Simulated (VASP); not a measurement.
TiAl2, 6 atoms in the cell. Symmetry: Cmmm, No. 65, orthorhombic system. The conventional cell has a = 3.901 Å, b = 12.053 Å, c = 3.774 Å, α = 90.00°, β = 90.00°, γ = 90.00°. Within 3.5 Å of Ti (site symmetry m2m) lie 10 Al at 2.67 to 2.79 Å and 2 Ti at 2.99 Å. Al (site symmetry mmm) has 4 Ti at 2.71 Å and 8 Al at 2.71 to 2.81 Å within 3.6 Å. Al (site symmetry m2m) has 6 Al at 2.69 to 2.85 Å and 6 Ti at 2.72 to 2.79 Å within 3.6 Å. Al (site symmetry mmm) has 4 Ti at 2.67 Å and 8 Al at 2.71 to 2.85 Å within 3.5 Å.  This cell differs from its parent crystal: strain +0.000 along x and y, -0.050 along z.

| Quantity | Value |
| --- | --- |
| Program | VASP 6.6.1 |
| Task | single point |
| Functional | PBEsol |
| Potentials or basis | VASP PAW PBE potentials, release 64 (Ti_sv, Al) |
| Cutoff | 520 eV |
| k mesh | 14 × 14 × 12 |
| Occupations | gaussian, width 0.15 eV |
| Spin | no spin polarisation |
| Dipole correction | no |
| Further INCAR settings | ALGO = Fast; EDIFF = 1e-06; NBANDS = 27 |

Potentials or basis: VASP PAW PBE potentials, release 64 (Ti_sv, Al).

Launch:

```bash
$ cat potpaw_PBE.64/Ti_sv/POTCAR potpaw_PBE.64/Al/POTCAR > POTCAR
$ mpirun -np 1 vasp_std > vasp.out
```

Hardware: 1 thread of Intel(R) Xeon(R) 6975P-C (Granite Rapids), on a shared host.

Q: Estimate the wall time of this run.

A: Wall time 23 min on 1 thread of Intel(R) Xeon(R) 6975P-C (Granite Rapids), with other jobs on the host, peak memory 0.85 GiB. Counts: scf iterations 31, k points 399.
